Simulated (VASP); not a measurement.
# GaN (P1) in VASP: single point with PBEsol

Aim: the single point of GaN with PBEsol.

Everything below comes from runs of VASP 6.6.1. Logs are shortened: lines on timing, memory, paths and dates and some standing lists are left out, and cuts for length are marked.

## 1. The cell of the first run

The typed cell holds 24 atoms: a = 5.391 Å, b = 5.391 Å, c = 8.087 Å, α = 90.00°, β = 90.00°, γ = 90.00°.

## 2. Single point, PBEsol

INCAR

```
PREC = Accurate ; ENCUT = 520
EDIFF = 1E-7 ; ISMEAR = -1
SIGMA = 0.02 ; LREAL = Auto
LASPH = True ; NELM = 100
ALGO = Normal ; ISIF = 2
LWAVE = False ; LCHARG = True
GGA = PS ; LELF = True
LVHAR = True ; NBANDS = 126
```

KPOINTS

```
Automatic mesh
0
Gamma
  2 2 2
```

POSCAR

```
GaN
1.0
    5.3911095913      0.0000000000      0.0000000000
    0.0000000000      5.3911095913      0.0000000000
    0.0000000000      0.0000000000      8.0866643870
Ga N
12 12
Direct
   -0.0010307711      0.0008977744     -0.0185062707
    0.0053404590      0.0253573031      0.3255272970
    0.0171732736     -0.0225074260      0.6759309820
   -0.0107606790      0.4925269938      0.0067075864
   -0.0035258048      0.5145794113      0.3448074344
   -0.0049870995      0.4762073478      0.6661279289
    0.4979724405      0.0006929928      0.0012312864
    0.5024253271     -0.0199576726      0.3237514103
    0.5160284637      0.0207573224      0.6534144051
    0.5049685884      0.4958797358      0.0119396571
    0.4969804369      0.4781329254      0.3473578061
    0.4997269958      0.5152633151      0.6771976353
    0.2430811279      0.2461033258      0.0737501857
    0.2459964832      0.2726028798      0.3960918676
    0.2107807272      0.2384889378      0.7462103917
    0.2508552232      0.7766807424      0.2600755886
    0.2827690616      0.7565216271      0.5831792658
    0.2196649836      0.7816891734      0.9238228078
    0.7272638283      0.2843269969      0.2419968118
    0.6943845115      0.2851834069      0.5970741172
    0.7562561901      0.2182311415      0.9048845914
    0.7420272084      0.7435289400      0.0731041838
    0.7847236136      0.7637375813      0.4117844937
    0.7798871325      0.7532929782      0.7543212761
```

Potentials or basis: VASP PAW PBE potentials, release 64 (Ga_d, N).

Run with:

```sh
cat potpaw_PBE.64/Ga_d/POTCAR potpaw_PBE.64/N/POTCAR > POTCAR
mpirun -np 1 vasp_std > vasp.out
```

OUTCAR:

```text
PREC = Accurate
   ENCUT = 520
   EDIFF = 1E-7
   ISMEAR = -1
   LREAL = Auto
   LASPH = True
   NELM = 100
   ISIF = 2
   GGA = PS

 ion  position               nearest neighbor table
   1  0.999  0.001  0.981-  18 1.74  21 1.86  13 2.01  22 2.10   3 2.48   4 2.66   7 2.69   7 2.71
                             4 2.75   2 2.79
   2  0.005  0.025  0.326-  14 1.95  16 1.96  23 1.97  19 2.16   5 2.64   8 2.69   8 2.72   5 2.76
                             1 2.79   3 2.85
   3  0.017  0.977  0.676-  15 1.84  24 1.87  17 2.01   1 2.48   6 2.69   9 2.71   6 2.71   9 2.72
                             2 2.85
   4  0.989  0.493  0.007-  22 1.97  13 1.98  18 2.10  21 2.11  10 2.61   1 2.66   5 2.74   1 2.75
                             6 2.76  10 2.78
   5  0.996  0.515  0.345-  23 1.84  14 1.92  19 2.08  16 2.08   6 2.61   2 2.64  11 2.70  11 2.71
                             4 2.74   2 2.76
   6  0.995  0.476  0.666-  15 1.85  20 2.00  24 2.02  17 2.27   5 2.61  12 2.68   3 2.69   3 2.71
                            12 2.73   4 2.76
   7  0.498  0.001  0.001-  21 1.98  13 2.00  22 2.00  18 2.01   8 2.61  10 2.67   1 2.69   1 2.71
                            10 2.72   9 2.82
   8  0.502  0.980  0.324-  16 1.82  23 2.05  19 2.14  14 2.18   7 2.61   9 2.68   2 2.69  11 2.69
                            11 2.71   2 2.72
   9  0.516  0.021  0.653-  20 1.78  17 1.98  15 2.16  24 2.18  12 2.67   8 2.68   3 2.71   3 2.72
                            12 2.73   7 2.82
  10  0.505  0.496  0.012-  22 1.91  13 2.01  21 2.20  18 2.29   4 2.61   7 2.67  12 2.71  11 2.71
                             7 2.72   4 2.78
  11  0.497  0.478  0.347-  14 1.79  19 1.83  16 2.20  23 2.25  12 2.67   8 2.69   5 2.70   5 2.71
                             8 2.71  10 2.71
  12  0.500  0.515  0.677-  20 1.75  17 1.91  24 2.08  15 2.23   9 2.67  11 2.67   6 2.68  10 2.71
                             6 2.73   9 2.73
  13  0.243  0.246  0.074-   4 1.98   7 2.00   1 2.01  10 2.01
  14  0.246  0.273  0.396-  11 1.79   5 1.92   2 1.95   8 2.18
  15  0.211  0.238  0.746-   3 1.84   6 1.85   9 2.16  12 2.23
  16  0.251  0.777  0.260-   8 1.82   2 1.96   5 2.08  11 2.20
  17  0.283  0.757  0.583-  12 1.91   9 1.98   3 2.01   6 2.27
  18  0.220  0.782  0.924-   1 1.74   7 2.01   4 2.10  10 2.29
  19  0.727  0.284  0.242-  11 1.83   5 2.08   8 2.14   2 2.16
  20  0.694  0.285  0.597-  12 1.75   9 1.78   6 2.00
  21  0.756  0.218  0.905-   1 1.86   7 1.98   4 2.11  10 2.20
  22  0.742  0.744  0.073-  10 1.91   4 1.97   7 2.00   1 2.10
  23  0.785  0.764  0.412-   5 1.84   2 1.97   8 2.05  11 2.25
  24  0.780  0.753  0.754-   3 1.87   6 2.02  12 2.08   9 2.18

  LATTYP: Found a simple tetragonal cell.
 ALAT       =     5.3911095913
 C/A-ratio  =     1.5000000000

  Lattice vectors:

 A1 = (   5.3911095913,   0.0000000000,   0.0000000000)
 A2 = (   0.0000000000,   5.3911095913,   0.0000000000)
 A3 = (   0.0000000000,   0.0000000000,   8.0866643870)

Analysis of symmetry for initial positions (statically):
=====================================================================
 Subroutine PRICEL returns:
 Original cell was already a primitive cell.

 Routine SETGRP: Setting up the symmetry group for a
 simple tetragonal supercell.

 Subroutine GETGRP returns: Found  1 space group operations
 (whereof  1 operations were pure point group operations)
 out of a pool of 16 trial point group operations.

The static configuration has the point symmetry C_1 .

Analysis of symmetry for dynamics (positions and initial velocities):
=====================================================================
 Subroutine PRICEL returns:
 Original cell was already a primitive cell.

 Routine SETGRP: Setting up the symmetry group for a
 simple tetragonal supercell.

 Subroutine GETGRP returns: Found  1 space group operations
 (whereof  1 operations were pure point group operations)
 out of a pool of 16 trial point group operations.

The dynamic configuration has the point symmetry C_1 .

 Subroutine INISYM returns: Found  1 space group operations
 (whereof  1 operations are pure point group operations),
 and found     1 'primitive' translations

----------------------------------------------------------------------------------------

                                     Primitive cell

  volume of cell :     235.0313

  direct lattice vectors                    reciprocal lattice vectors
     5.391109591  0.000000000  0.000000000     0.185490572  0.000000000  0.000000000
     0.000000000  5.391109591  0.000000000     0.000000000  0.185490572  0.000000000
     0.000000000  0.000000000  8.086664387     0.000000000  0.000000000  0.123660381

  length of vectors
     5.391109591  5.391109591  8.086664387     0.185490572  0.185490572  0.123660381

  position of ions in fractional coordinates (direct lattice)
     0.998969229  0.000897774  0.981493729
     0.005340459  0.025357303  0.325527297
     0.017173274  0.977492574  0.675930982
     0.989239321  0.492526994  0.006707586
     0.996474195  0.514579411  0.344807434
     0.995012901  0.476207348  0.666127929
[... 16 lines left out ...]
     0.784723614  0.763737581  0.411784494
     0.779887133  0.753292978  0.754321276

  ion indices of the primitive-cell ions
   primitive index   ion index
                 1           1
                 2           2
                 3           3
                 4           4
                 5           5
                 6           6
[... 16 lines left out ...]
                23          23
                24          24

----------------------------------------------------------------------------------------

 KPOINTS: Automatic mesh

Automatic generation of k-mesh.
 Grid dimensions read from file:
 generate k-points for:    2    2    2

 Generating k-lattice:

  Cartesian coordinates                     Fractional coordinates (reciprocal lattice)
     0.092745286  0.000000000  0.000000000     0.500000000  0.000000000  0.000000000
     0.000000000  0.092745286  0.000000000     0.000000000  0.500000000  0.000000000
     0.000000000  0.000000000  0.061830191     0.000000000  0.000000000  0.500000000

  Length of vectors
     0.092745286  0.092745286  0.061830191

  Shift w.r.t. Gamma in fractional coordinates (k-lattice)
     0.000000000  0.000000000  0.000000000

 Subroutine IBZKPT returns following result:
 ===========================================

 Found      8 irreducible k-points:

 Following reciprocal coordinates:
            Coordinates               Weight
  0.000000  0.000000  0.000000      1.000000
  0.500000  0.000000  0.000000      1.000000
  0.000000  0.500000  0.000000      1.000000
  0.500000  0.500000  0.000000      1.000000
  0.000000  0.000000  0.500000      1.000000
  0.500000  0.000000  0.500000      1.000000
  0.000000  0.500000  0.500000      1.000000
  0.500000  0.500000  0.500000      1.000000
   k-points           NKPTS =      8   k-points in BZ     NKDIM =      8   number of bands    NBANDS=    126
   number of dos      NEDOS =    301   number of ions     NIONS =     24
   total plane-waves  NPLWV =  96000
   dimension x,y,z NGX =    40 NGY =   40 NGZ =   60
   dimension x,y,z NGXF=    80 NGYF=   80 NGZF=  120
   ions per type =              12  12
   NGX,Y,Z   is equivalent  to a cutoff of  12.33, 12.33, 12.33 a.u.
   NGXF,Y,Z  is equivalent  to a cutoff of  24.67, 24.67, 24.67 a.u.
 SYSTEM =  unknown system
   PREC   = accura    normal or accurate (medium, high low for compatibility)
   ISTART =      0    job   : 0-new  1-cont  2-samecut
   ICHARG =      2    charge: 1-file 2-atom 10-const
   ISPIN  =      1    spin polarized calculation?
   LNONCOLLINEAR =      F non collinear calculations
   LSORBIT =      F    spin-orbit coupling
   LASPH  =      T    aspherical Exc in radial PAW
   ENCUT  =  520.0 eV  38.22 Ry    6.18 a.u.  10.02 10.02 15.04*2*pi/ulx,y,z
   NELM   =    100;   NELMIN=  2; NELMDL= -5     # of ELM steps
   EDIFF  = 0.1E-06   stopping-criterion for ELM
   LREAL  =      T    real-space projection
   EDIFFG = 0.1E-05   stopping-criterion for IOM
   NSW    =      0    number of steps for IOM
   IBRION =     -1    ionic relax: 0-MD 1-quasi-New 2-CG
   NFREE  =      0    steps in history (QN), initial steepest desc. (CG)
   ISIF   =      2    stress and relaxation
   ISYM   =      2    0-nonsym 1-usesym 2-fastsym
   POTIM  = 0.5000    time-step for ionic-motion
   TEBEG  =    0.0;   TEEND  =   0.0 temperature during run
   PSTRESS=    0.0 pullay stress
   NELECT =     216.0000    total number of electrons
   NUPDOWN=      -1.0000    fix difference up-down
   EMIN   =  10.00;   EMAX   =-10.00  energy-range for DOS
   EFERMI =   0.00;   METHOD = LEGACY
   ISMEAR =    -1;   SIGMA  =   0.02  broadening in eV -4-tet -1-fermi 0-gaus
   EFERMI_NEDOS =   21; number of points for ismear=-14 and -15
   IALGO  =     38    algorithm
   IMIX   =      4    mixing-type and parameters
     AMIX     =   0.40;   BMIX     =  1.00
     AMIX_MAG =   1.60;   BMIX_MAG =  1.00
  volume/ion in A,a.u.               =       9.79        66.09
  Fermi-wavevector in a.u.,A,eV,Ry     =   1.591662  3.007805 34.468833  2.533388
  Thomas-Fermi vector in A             =   2.690167
   LORBIT       =      0    0 simple, 1 ext, 2 COOP (PROOUT), +10 PAW based schemes
   GGA     = PS    functional components
   LHFCALC =     F    Hartree Fock is set to
   AEXX    =    0.0000 exact exchange contribution
   IVDW    =     0    specifies the selected vdW correction
   LEPSILON=     F    determine dielectric tensor
   LRPA    =     F    only Hartree local field effects (RPA)
 non-spin polarized calculation
  energy-cutoff  :      520.00
  volume of cell :      235.03
 maximum number of plane-waves:      6348
   NGX = 21   NGY = 21   NGZ = 31

 number of electron     216.0000029 magnetization

 Free energy of the ion-electron system (eV)
  ---------------------------------------------------
  ext. energy  EPLUGINS =         0.00000000
  ---------------------------------------------------
  free energy    TOTEN  =      -130.81548301 eV

  energy without entropy =     -130.81383583  energy(sigma->0) =     -130.81465942

 E-fermi :   8.2533     XC(G=0): -13.0108

 val. band max:        8.1840068467   @ k =   0.5000   0.5000   0.0000
 cond. band min:       8.3371276797   @ k =   0.5000   0.0000   0.0000
 fundamental gap:      0.1531208330
 Fermi energy:         8.2532718666

 k-point     1 :       0.0000    0.0000    0.0000
  band No.  band energies     occupation
      1     -10.2085      2.00000
      2      -9.2962      2.00000
      3      -9.2047      2.00000
      4      -8.8459      2.00000
      5      -8.5845      2.00000
      6      -8.5363      2.00000
[... 112 lines left out ...]
    119      13.4538      0.00000
    120      13.6546      0.00000

 k-point     2 :       0.5000    0.0000    0.0000
  band No.  band energies     occupation
      1      -9.5152      2.00000
      2      -9.3746      2.00000
      3      -8.8900      2.00000
      4      -8.7621      2.00000
      5      -8.5711      2.00000
      6      -8.4044      2.00000
[... 734 lines left out ...]
      3      -8.8485      2.00000
      4      -8.5932      2.00000
      5      -8.5663      2.00000
      6      -8.5448      2.00000
[... 112 lines left out ...]
    119      11.7216      0.00000
    120      12.5455      0.00000
 [bands above 120 left out]

------------------------ aborting loop because EDIFF is reached ----------------------------------------

  FORCE on cell =-STRESS in cart. coord.  units (eV):
  Direction    XX          YY          ZZ          XY          YZ          ZX
  --------------------------------------------------------------------------------------
  -------------------------------------------------------------------------------------
  Total       16.5298636     14.6487911     60.5343936     -2.7551025      4.1444750     -4.0819998
  in kB      112.6818871     99.8588653    412.6549308    -18.7811681     28.2523362    -27.8264511
  external PRESSURE =     208.3985611 kB  Pullay stress =       0.0000000 kB

 VOLUME and BASIS-vectors are now :
 -----------------------------------------------------------------------------
  energy-cutoff  :      520.00
  volume of cell :      235.03
      direct lattice vectors                 reciprocal lattice vectors
     5.391109591  0.000000000  0.000000000     0.185490572  0.000000000  0.000000000
     0.000000000  5.391109591  0.000000000     0.000000000  0.185490572  0.000000000
     0.000000000  0.000000000  8.086664387     0.000000000  0.000000000  0.123660381

 POSITION                                       TOTAL-FORCE (eV/Angst)
 -----------------------------------------------------------------------------------
      5.38555      0.00484      7.93701        -1.689370      1.145381      1.783522
      0.02879      0.13670      2.63243        -0.216799     -0.094724     -0.483556
      0.09258      5.26977      5.46603         0.378925     -1.406254     -1.096834
      5.33310      2.65527      0.05424         0.544274      0.328103     -0.444365
      5.37210      2.77415      2.78834         0.641681      0.232212     -1.186589
      5.36422      2.56729      5.38675        -0.665513      0.899886      0.091757
[... 16 lines left out ...]
      4.23053      4.11739      3.32996        -1.722062      1.639231      0.639713
      4.20446      4.06108      6.09994        -1.027574     -0.487237     -0.743489
 -----------------------------------------------------------------------------------
    total drift:                               -0.013784      0.008330     -0.000595

  FREE ENERGIE OF THE ION-ELECTRON SYSTEM (eV)
  ---------------------------------------------------
  free  energy   TOTEN  =      -130.8154830088 eV

  energy  without entropy=     -130.8138358267  energy(sigma->0) =     -130.81465942
```

Wall time 7.9 min (1 thread of Intel Xeon 6975P-C (Granite Rapids), shared host); peak memory 0.38 GiB.

What came out:

* Free energy: -130.8155 eV
* Pressure: 20.8 GPa
* Largest force: 4.746 eV/Å
* Band gap on the k mesh: zero (band 108 reaches 8.54 eV, above the bottom of band 109 at 7.00 eV)

Forces in eV/Å, atoms in the order of the input:
```
Ga  -1.689  1.145  1.784
Ga  -0.217 -0.095 -0.484
Ga   0.379 -1.406 -1.097
Ga   0.544  0.328 -0.444
Ga   0.642  0.232 -1.187
Ga  -0.666  0.900  0.092
Ga  -0.292 -0.413 -0.619
Ga   1.504  0.520  0.459
Ga  -1.112 -2.035  1.164
Ga  -0.770 -0.486  0.005
Ga   0.545  2.573  0.511
Ga  -1.865  2.457  1.657
N    0.392  1.071  0.210
N   -2.222 -1.444  1.575
N    1.609  0.583 -0.056
N   -0.401 -1.806 -0.978
N    0.048 -0.009  0.233
N    3.111 -3.457 -0.948
N    1.787 -1.731 -0.163
N    3.003 -0.128 -3.049
N   -1.233  1.630  0.690
N   -0.346  0.416  0.750
N   -1.722  1.639  0.640
N   -1.028 -0.487 -0.743
```

Levels at points of the mesh, in eV from the Fermi level:
```tsv
k point	band 106	band 107	band 108	band 109	band 110	band 111
(0.00, 0.00, 0.00)	-0.93	-0.53	-0.31	-0.22	-0.12	0.11
(0.50, 0.00, 0.00)	-0.50	0.08	0.23	1.08	1.61	1.85
(0.00, 0.50, 0.00)	-0.42	0.09	0.29	1.08	1.26	1.76
(0.50, 0.50, 0.00)	-0.30	-0.16	-0.07	1.16	1.36	1.48
(0.00, 0.00, 0.50)	-1.54	-1.48	-1.46	-1.26	-0.65	1.26
(0.50, 0.00, 0.50)	-1.22	-0.92	-0.80	1.10	1.60	1.84
(0.00, 0.50, 0.50)	-1.12	-1.02	-0.83	1.18	1.33	1.63
(0.50, 0.50, 0.50)	-1.20	-1.14	-1.01	0.47	0.55	0.69
```

Caveat: the k points lie up to 0.58 Å⁻¹ apart; the PAW data sets were made with another functional, which shifts forces and pressure a little.
